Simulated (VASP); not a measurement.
A run of VASP 6.6.1 is set up as follows.

INCAR

```
SYSTEM = BN
  ALGO = Normal
  EDIFF = 1E-8
  ENCUT = 520
  GGA = CA
  IBRION = 8
  ISIF = 2
  ISMEAR = 0
  LASPH = .TRUE.
  LCHARG = .TRUE.
  LREAL = .FALSE.
  LWAVE = .FALSE.
  NBANDS = 16
  NELM = 60
  NSW = 1
  PREC = Accurate
  SIGMA = 0.01
```

KPOINTS

```
k-points
0
G
  8 8 4
  0 0 0
```

Contents of POSCAR:

```
BN
1.0
    2.4889415616      0.0000000000      0.0000000000
   -1.2444707808      2.1554866209      0.0000000000
    0.0000000000      0.0000000000      6.4944880073
B N
2 2
Direct
    0.3333333333      0.6666666667      0.2500000000
    0.6666666667      0.3333333333      0.7500000000
    0.3333333333      0.6666666667      0.7500000000
    0.6666666667      0.3333333333      0.2500000000
```

Potentials or basis: VASP PAW LDA potentials, release 64 (B, N).

The run is started by

```bash
$ cat potpaw_LDA.64/B/POTCAR potpaw_LDA.64/N/POTCAR > POTCAR
$ mpirun -np 1 vasp_std > vasp.out
```

Question: Estimate the highest phonon frequency at Γ, LO-TO splitting left out.

Answer: 1383 cm⁻¹.

Phonon frequencies in cm⁻¹ (negative: imaginary):
```
              q point                                  frequencies
(0.000, 0.000, 0.000)  0 0 0 48 48 110 751 811 1383 1383 1383 1383
```

Caveat: the k points lie up to 0.36 Å⁻¹ apart.

Run time: the LDA phonon run behind this took 92 s on one MPI rank of AMD EPYC 9R45 (Zen 5). The host was shared, so the time is rough.
